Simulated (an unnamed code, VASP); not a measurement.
## H2O in VASP and in the unnamed code

```xyz
3
Lattice="12.0000 0.0000 0.0000 0.0000 12.5000 0.0000 0.0000 0.0000 13.0000" Properties=species:S:1:pos:R:3 pbc="T T T"
O     6.0000    6.2500    6.7984
H     6.0000    7.0142    6.2017
H     6.0000    5.4858    6.2017
```

Alike in both runs: task single point; functional RPBE; k mesh 1 × 1 × 1; occupations gaussian, width 0.01 eV; no spin polarisation.

```csv
,VASP,unnamed code
version,VASP 6.6.1,unnamed code
potentials or method,"VASP PAW PBE potentials, release 64 (O_h, H_h)","scalar-relativistic, plane waves, PAW"
plane-wave cutoff (eV),1000,420
valence electrons in the cell,8,8
```

```tsv
	VASP	unnamed code	unnamed code less VASP
rms of the force components (eV/Å)	0.022	0.028	+0.0055
```

VASP's potentials were made for PBE, not for RPBE. Atom by atom the forces differ by 0.007 eV/Å (rms over components). With one functional, cell and mesh, what is left measures potentials, basis and numerics.

How long it took:

- unnamed code: 1.5 s of wall time on 4 threads of an Arm Neoverse V1, started by `dft run input.yaml --threads 4 --pin off --max-ram 12288MiB --backend cpu --events-out ev --progress --plain --runs-dir out`.

Each time is that of a single run on a shared host, so it is rough. A run may also have computed things that aren't shown. The unnamed code was a development build.
